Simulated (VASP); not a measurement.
Set up this calculation in VASP 6.6.1, as the native input.

```yaml
Task: single point
Functional: PBE-based global hybrid with 25 % exact exchange
Potentials_or_basis: VASP PAW PBE potentials, release 64 (Si)
Cutoff: 400 eV
k_mesh: 4 × 4 × 4
Occupations: gaussian, width 0.01 eV
Spin: no spin polarisation
Dipole_correction: no
Grid_for_exact_exchange_PRECFOCK: Normal
Share_of_exact_exchange: 0.25
Further_INCAR_settings: ALGO = Normal; EDIFF = 1e-06; NBANDS = 11
```

Si:

```
CELL_PARAMETERS angstrom
0.00000 2.71356 2.71356
2.71356 0.00000 2.71356
2.71356 2.71356 0.00000
ATOMIC_POSITIONS crystal
Si 0.25000 0.25000 0.25000
Si 0.00000 0.00000 0.00000
```

One way to write it, as run:

POSCAR

```
Si
1.0
    0.0000000000      2.7135600000      2.7135600000
    2.7135600000      0.0000000000      2.7135600000
    2.7135600000      2.7135600000      0.0000000000
Si
2
Direct
    0.2500000000      0.2500000000      0.2500000000
    1.0000000000      1.0000000000      1.0000000000
```

INCAR.step1

```
SYSTEM = Si
PREC     = Accurate       ! precision mode
ENCUT    = 400            ! plane-wave cutoff, eV
EDIFF    = 1E-5           ! SCF threshold, eV
ISMEAR   = 0              ! smearing method
SIGMA    = 0.01           ! smearing width, eV
LREAL    = .False.        ! projectors in reciprocal space
LASPH    = .True.         ! aspherical terms in the spheres
NELM     = 120            ! most SCF steps
ALGO     = Normal         ! electronic algorithm
ISIF     = 2              ! what is computed and relaxed
LWAVE    = .True.         ! write WAVECAR
LCHARG   = .False.        ! write CHGCAR
GGA      = PE             ! functional
NBANDS   = 11             ! bands
GGA_COMPAT= .False.
```

INCAR.step2

```
SYSTEM = Si
PREC     = Accurate       ! precision mode
ENCUT    = 400            ! plane-wave cutoff, eV
EDIFF    = 1E-6           ! SCF threshold, eV
ISMEAR   = 0              ! smearing method
SIGMA    = 0.01           ! smearing width, eV
LREAL    = .False.        ! projectors in reciprocal space
LASPH    = .True.         ! aspherical terms in the spheres
NELM     = 120            ! most SCF steps
ALGO     = Normal         ! electronic algorithm
ISIF     = 2              ! what is computed and relaxed
LWAVE    = .False.        ! write WAVECAR
LCHARG   = .False.        ! write CHGCAR
GGA      = PE             ! functional
LHFCALC  = .True.         ! exact exchange
AEXX     = 0.25           ! exact-exchange fraction
PRECFOCK = Normal       
ISTART   = 1            
NBANDS   = 11             ! bands
GGA_COMPAT= .False.
```

KPOINTS

```
Automatic mesh
0
Gamma
  4 4 4
  0 0 0
```

Potentials or basis: VASP PAW PBE potentials, release 64 (Si).

Command:

```sh
$ cat potpaw_PBE.64/Si/POTCAR > POTCAR
$ cp INCAR.step1 INCAR
$ mpirun -np 1 vasp_std > vasp.out
$ cp INCAR.step2 INCAR
$ mpirun -np 1 vasp_std > vasp.out
```

Results of the run:

| Property | Result |
| --- | --- |
| Pressure | 0.7 GPa |
| Band gap on the k mesh | 2.06 eV (least direct gap 4.10 eV) |

Caveat: the k points lie up to 0.50 Å⁻¹ apart; the PAW data sets were made with another functional, which shifts forces and pressure a little.

Wall time 60 s on 1 thread of AMD EPYC 7R43 64-Core Processor (Zen 3), on a shared host, peak memory 0.11 GiB.
